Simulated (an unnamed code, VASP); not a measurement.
**SnO: VASP beside the unnamed code**

```
CELL_PARAMETERS angstrom
3.76215 0.00000 0.00000
0.00000 3.76215 0.00000
0.00000 0.00000 4.82087
ATOMIC_POSITIONS crystal
Sn 0.50000 0.00000 0.76463
Sn 0.00000 0.50000 0.23537
O 0.00000 0.00000 0.00000
O 0.50000 0.50000 0.00000
```

Alike in both runs: task single point; functional PBE; k mesh 7 × 7 × 6; occupations fermi-dirac, width 0.05 eV; non-collinear spin, spin-orbit coupling.

|  | VASP | unnamed code |
| --- | --- | --- |
| version | VASP 6.6.1 | unnamed code |
| potentials or method | VASP PAW PBE potentials, release 64 (Sn_d, O) | unnamed-code PAW |
| plane-wave cutoff (eV) | 520 | 420 |
| valence electrons in the cell | 40 | 40 |

The unnamed code gave:

| Property | Result |
| --- | --- |
| pressure (GPa) | 8.0 |
| traceless stress, the component that is largest in VASP (GPa) | -1.34 |
| rms of the force components (eV/Å) | 0.400 |

Problem. Estimate VASP's values.

Solution. Pressure (GPa): 8.3; traceless stress, the component that is largest in VASP (GPa): -1.33; rms of the force components (eV/Å): 0.439.

Atom by atom the forces differ by 0.039 eV/Å (rms over components). With one functional, cell and mesh, what is left measures potentials, basis and numerics.

Noted on the unnamed code's run: odd divisions of the mesh miss points on the zone boundary, where band edges often lie, so the gap on the mesh can be too wide.

Run times:

- unnamed code: 33 s of wall time on 2 threads of an AMD EPYC (Zen 3), started by `dft run input.yaml --threads 2 --pin off --max-ram 5120MiB --backend cpu --events-out ev --progress --plain --runs-dir out`.

Each time is that of a single run on a shared host, so it is rough. A time includes anything else that the run computed. The unnamed code was a development build. These times show the scale of the cost.
